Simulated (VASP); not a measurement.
Runs of VASP 6.6.1 on Fe2Ru. The structure is that of space group Fm-3m (No. 225), or close to it. The cells are those of the table. 

```csv
task,cell,k mesh,cutoff (eV),gap on the mesh (eV),pressure (GPa),relaxed volume (Å³/atom)
relaxation of cell and atoms,"relaxed from a = 3.637 Å, angles 60.0°, 3 atoms",6 × 6 × 6,600,none,0.0,(a)
single point,"a = 3.886 Å, angles 60.0°, 3 atoms",6 × 6 × 6,520,none,-0.1,-
relaxation of cell and atoms,"relaxed from a = 3.886 Å, angles 60.0°, 3 atoms",14 × 14 × 14,600,none,0.1,13.81
single point,"a = 3.886 Å, angles 60.0°, 3 atoms",14 × 14 × 14,520,none,-0.2,-
```

Alike in all rows: level PBE; potentials or basis VASP PAW PBE potentials, release 64 (Fe, Ru_pv); no spin polarisation; smearing gaussian 0.1 eV.

Task: Fill in the values left out.

Result: (a) 13.82.

Caveats: the run has no spin polarisation; the volume moved by over 15 % at a fixed basis, so the end points are rough (at least some runs).

A k mesh can miss the band edges, and the runs leave out spin-orbit coupling on Ru.

A gap of «none» marks levels without a gap at the run's occupations.

Wall-clock times with 3 atoms in the input: PBE single point (2 runs), 35 s to 1.7 min each; PBE cell relaxation (2 runs), 84 s to 4.4 min each. They ran on one MPI rank of virtual AMD Turin. Launch command: `mpirun -np 1 vasp_std > vasp.out`. Each time covers all that its run computed. The hosts were shared with other jobs, which can slow a run.
